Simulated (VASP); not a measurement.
A run of VASP 6.6.1 is set up as follows.

File POSCAR:

```
Ni2Ge
1.0
    4.2963917681      0.0000000000      0.0000000000
   -2.1481958840      3.7207844157      0.0000000000
    0.0000000000      0.0000000000      4.6343854845
Ni Ge
4 2
Direct
    0.6666666667      0.3333333333      0.2500000000
    0.3333333333      0.6666666667      0.7500000000
    0.0000000000      0.0000000000      0.0000000000
    0.0000000000      0.0000000000      0.5000000000
    0.6666666667      0.3333333333      0.7500000000
    0.3333333333      0.6666666667      0.2500000000
```

INCAR.step1

```
SYSTEM = Ni2Ge
PREC = Accurate ; ENCUT = 520
ISMEAR = 0 ; SIGMA = 0.15
LREAL = .FALSE. ; LASPH = .TRUE.
NELM = 100 ; NBANDS = 43
GGA = PE ; ALGO = Normal
EDIFF = 1E-4 ; LWAVE = .TRUE.
LCHARG = .FALSE.
```

INCAR.step2

```
SYSTEM = Ni2Ge
PREC = Accurate ; ENCUT = 520
EDIFF = 1E-6 ; ISMEAR = 0
SIGMA = 0.15 ; LREAL = .FALSE.
LASPH = .TRUE. ; NELM = 100
ALGO = Normal ; ISIF = 2
LWAVE = .FALSE. ; LCHARG = .FALSE.
METAGGA = R2SCAN ; LMIXTAU = .TRUE.
NBANDS = 43 ; ISTART = 1
```

Contents of KPOINTS:

```
regular mesh
0
G
  12 12 10
  0 0 0
```

Potentials or basis: VASP PAW PBE potentials, release 64 (Ni, Ge_d).

The run is started by

```bash
$ cat potpaw_PBE.64/Ni/POTCAR potpaw_PBE.64/Ge_d/POTCAR > POTCAR
$ cp INCAR.step1 INCAR
$ mpirun -np 1 vasp_std > vasp.out
$ cp INCAR.step2 INCAR
$ mpirun -np 1 vasp_std > vasp.out
```

Task: What does it give for the pressure?

Result: -7.9 GPa.

Task: Predict the band gap on the k mesh.

Result: Zero (bands 34 and 35 overlap by 1.83 eV).

Stress tensor (GPa, compression positive):
```
-21.37   0.00   0.00
  0.00 -21.37   0.00
  0.00   0.00  19.00
```

Caveat: the cell differs from its parent crystal (strain +0.080 along x and y, -0.080 along z); the stress differs along the axes, from -21 to 19 GPa; the PAW data sets were made with another functional, which shifts forces and pressure a little. Spin polarisation is off, so any magnetic state and its effect on volume and gap are missing.

Run time: the r2SCAN single point behind this (6 atoms in its input) took 8 min of wall time on one MPI rank of Intel Xeon 6975P-C (Granite Rapids). The host was shared with other jobs.
